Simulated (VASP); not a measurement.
Here is a VASP 6.6.1 calculation.

INCAR

```
PREC = Accurate
ENCUT = 520
EDIFF = 1E-6
ISMEAR = 0
SIGMA = 0.2
LREAL = F
LASPH = T
NELM = 80
ALGO = Normal
ISIF = 2
LWAVE = F
LCHARG = F
GGA = PE
NBANDS = 47
```

KPOINTS

```
Automatic mesh
0
Gamma
  6 6 2
```

File POSCAR:

```
Zr2Si2C
1.0
    4.5170717425     -0.0119704081     -0.3821645896
    0.0082992126      3.1830132248     -0.0035771574
   -1.2381670581      0.0146876608     10.9174203011
Zr Si C
4 4 2
Direct
   -0.0789494502      0.5000334615      0.3866958292
    0.9210548287      0.5000376442      0.8867007218
    0.5336080096      0.9999671167      0.1227100600
    0.5335941300      0.9999717643      0.6227031881
    0.0404478611      0.4999659115      0.1361403308
    0.0404288944      0.4999701840      0.6361367702
    0.4261147105      1.0000236442      0.3677295748
    0.4261186480      1.0000208225      0.8677328549
    0.0787885213      0.0000026612      0.2367257970
    0.0787938465      1.0000067899      0.7367248732
```

Potentials or basis: VASP PAW PBE potentials, release 64 (Zr_sv, Si, C).

Run with:

```bash
$ cat potpaw_PBE.64/Zr_sv/POTCAR potpaw_PBE.64/Si/POTCAR potpaw_PBE.64/C/POTCAR > POTCAR
$ mpirun -np 1 vasp_std > vasp.out
```

(1) Estimate the band gap on the k mesh.

(2) Estimate the pressure.

Results:

(1) zero (bands 36 and 37 overlap by 0.47 eV).

(2) 0.0 GPa.

Cost: the PBE single point behind this (10 atoms in its input) took 2.1 min of wall time on one MPI rank of Intel Xeon 6975P-C (Granite Rapids). The host was shared with other jobs, which can slow a run.
